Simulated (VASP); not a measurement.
Write the native input for VASP 6.6.1 that does the following.

```yaml
Task: single point
Functional: r2SCAN
Potentials_or_basis: VASP PAW PBE potentials, release 64 (B, N)
Cutoff: 660 eV
k_mesh: 12 × 12 × 6
Occupations: gaussian, width 0.05 eV
Spin: no spin polarisation
Dipole_correction: no
Further_INCAR_settings: ALGO = Normal; EDIFF = 1e-06; NBANDS = 16
```

The system is BN.

```xyz
4
Lattice="2.4518 0.0000 0.0000 -1.2259 2.1233 0.0000 0.0000 0.0000 4.5650" Properties=species:S:1:pos:R:3 pbc="T T T"
B     1.2259    0.7078    4.5637
B     0.0000    1.4155    2.2812
N     1.2259    0.7078    2.8544
N     0.0000    1.4155    0.5719
```

This cell differs from its parent crystal: strain -0.040 along x and y, +0.080 along z.

The input as run:

POSCAR

```
BN
1.0
    2.4517820176      0.0000000000      0.0000000000
   -1.2258910088      2.1233055118      0.0000000000
    0.0000000000      0.0000000000      4.5650034000
B N
2 2
Direct
    0.6666666667      0.3333333333      0.9997240000
    0.3333333333      0.6666666667      0.4997240000
    0.6666666667      0.3333333333      0.6252760000
    0.3333333333      0.6666666667      0.1252760000
```

INCAR.step1

```
PREC     = Accurate       # precision mode
ENCUT    = 660            # plane-wave cutoff, eV
ISMEAR   = 0              # smearing method
SIGMA    = 0.05           # smearing width, eV
LREAL    = F              # projectors in reciprocal space
LASPH    = T              # aspherical terms in the spheres
NELM     = 120            # most SCF steps
NBANDS   = 16             # bands
GGA      = PE             # functional
ALGO     = Normal         # electronic algorithm
EDIFF    = 1E-5           # SCF threshold, eV
LWAVE    = T              # write WAVECAR
LCHARG   = F              # write CHGCAR
GGA_COMPAT= F
```

INCAR.step2

```
PREC     = Accurate       # precision mode
ENCUT    = 660            # plane-wave cutoff, eV
EDIFF    = 1E-6           # SCF threshold, eV
ISMEAR   = 0              # smearing method
SIGMA    = 0.05           # smearing width, eV
LREAL    = F              # projectors in reciprocal space
LASPH    = T              # aspherical terms in the spheres
NELM     = 120            # most SCF steps
ALGO     = Normal         # electronic algorithm
ISIF     = 2              # what is computed and relaxed
LWAVE    = F              # write WAVECAR
LCHARG   = F              # write CHGCAR
METAGGA  = R2SCAN         # meta-GGA
LMIXTAU  = T            
NBANDS   = 16             # bands
ISTART   = 1            
GGA_COMPAT= F
```

KPOINTS

```
regular mesh
0
Gamma
  12 12 6
```

Potentials or basis: VASP PAW PBE potentials, release 64 (B, N).

Command:

```console
$ cat potpaw_PBE.64/B/POTCAR potpaw_PBE.64/N/POTCAR > POTCAR
$ cp INCAR.step1 INCAR
$ mpirun -np 1 vasp_std > vasp.out
$ cp INCAR.step2 INCAR
$ mpirun -np 1 vasp_std > vasp.out
```

Results of the run:

- Pressure: 4.6 GPa
- Largest force: 0.657 eV/Å
- Band gap on the k mesh: 5.22 eV (least direct gap 5.25 eV)

Caveat: the cell differs from its parent crystal (strain -0.040 along x and y, +0.080 along z); the stress differs along the axes, from -69 to 41 GPa; the PAW data sets were made with another functional, which shifts forces and pressure a little.

It took 2.2 min on 1 thread of Intel Xeon 8481C (shared host), peak memory 0.18 GiB.
